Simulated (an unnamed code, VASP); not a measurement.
**CaBrCl: VASP beside the unnamed code**

The input POSCAR:

```
CaBrCl
1.0
    3.9926951618      0.0000000000      0.0000000000
   -1.9963475809      3.4577754397      0.0000000000
    0.0000000000      0.0000000000     30.9238545568
Ca Cl Br
1 1 1
Direct
    0.3333333333      0.6666666667      0.2934376500
    0.6666666667      0.3333333333      0.3441817188
    0.6666666667      0.3333333333      0.2354930031
```

Contents of INCAR.step1:

```
SYSTEM = CaBrCl
  ALGO = Normal
  DIPOL = 0.5 0.5 0.291
  EDIFF = 1E-5
  ENCUT = 440
  GGA = PE
  GGA_COMPAT = .False.
  IDIPOL = 3
  ISMEAR = 0
  LASPH = .True.
  LCHARG = .False.
  LDIPOL = .True.
  LREAL = .False.
  LWAVE = .True.
  NBANDS = 19
  NELM = 120
  NELMDL = -8
  PREC = Accurate
  SIGMA = 0.01
```

Contents of INCAR.step2:

```
SYSTEM = CaBrCl
  ALGO = Normal
  DIPOL = 0.5 0.5 0.291
  EDIFF = 1E-6
  ENCUT = 440
  GGA_COMPAT = .False.
  IDIPOL = 3
  ISIF = 2
  ISMEAR = 0
  ISTART = 1
  LASPH = .True.
  LCHARG = .False.
  LDIPOL = .True.
  LMIXTAU = .True.
  LREAL = .False.
  LWAVE = .False.
  METAGGA = R2SCAN
  NBANDS = 19
  NELM = 120
  PREC = Accurate
  SIGMA = 0.01
```

KPOINTS

```
k-points
0
Gamma
  12 12 1
  0 0 0
```

Input for the unnamed code:

```yaml
crystal:
  lattice:
    - [3.9926951618, 0.0, 0.0]
    - [-1.9963475809, 3.4577754397, 0.0]
    - [0.0, 0.0, 30.9238545568]
  atoms:
    - { symbol: Ca, position: [0.3333333333, 0.6666666667, 0.29343765] }
    - { symbol: Cl, position: [0.6666666667, 0.3333333333, 0.3441817188] }
    - { symbol: Br, position: [0.6666666667, 0.3333333333, 0.2354930031] }
  periodic: [true, true, false]
kpoints:
  mp_grid: { grid: [12, 12, 1] }
  band_path:
    path:
      - [0.0, 0.0, 0.0]
      - [0.5, 0.0, 0.0]
      - [0.3333333333, 0.3333333333, 0.0]
      - [0.0, 0.5, 0.0]
    npoints: 1
hamiltonian:
  xc: r2scan
scf:
  occupations: { method: fixed }
  n_extra_bands: 4
output:
  forces: true
  stress: true
  eigenvalues: true
```

Alike in both runs: task single point; functional r2SCAN; k mesh 12 × 12 × 1; no spin polarisation.

|  | VASP | unnamed code |
| --- | --- | --- |
| version | VASP 6.6.1 | unnamed code |
| potentials or method | VASP PAW PBE potentials, release 64 (Ca_sv, Cl, Br) | plane waves, PAW |
| plane-wave cutoff (eV) | 440 | 500 |
| occupations | gaussian, width 0.01 eV | fixed |
| valence electrons in the cell | 24 | 24 |

VASP gave:

```
gap on the k mesh at the Fermi level (eV) : 4.71
rms of the force components (eV/Å)        : 0.012
```

Q: What did the unnamed code give for the same quantities?

A: gap on the k mesh at the Fermi level (eV): 4.70; rms of the force components (eV/Å): 0.000.

VASP's potentials were made for PBE, not for r2SCAN. Atom by atom the forces differ by 0.012 eV/Å (rms over components).

Run times:

- unnamed code: 27 s of wall time on 2 threads of an Arm Neoverse V1, started by `dft run input.yaml --threads 2 --pin off --max-ram 2764MiB --backend cpu --events-out ev --progress --plain --runs-dir out`.

Each run was timed once on a host shared with other jobs, which can slow it. A time includes anything else that the run computed. The unnamed code was a development build. These times show the scale of the cost.
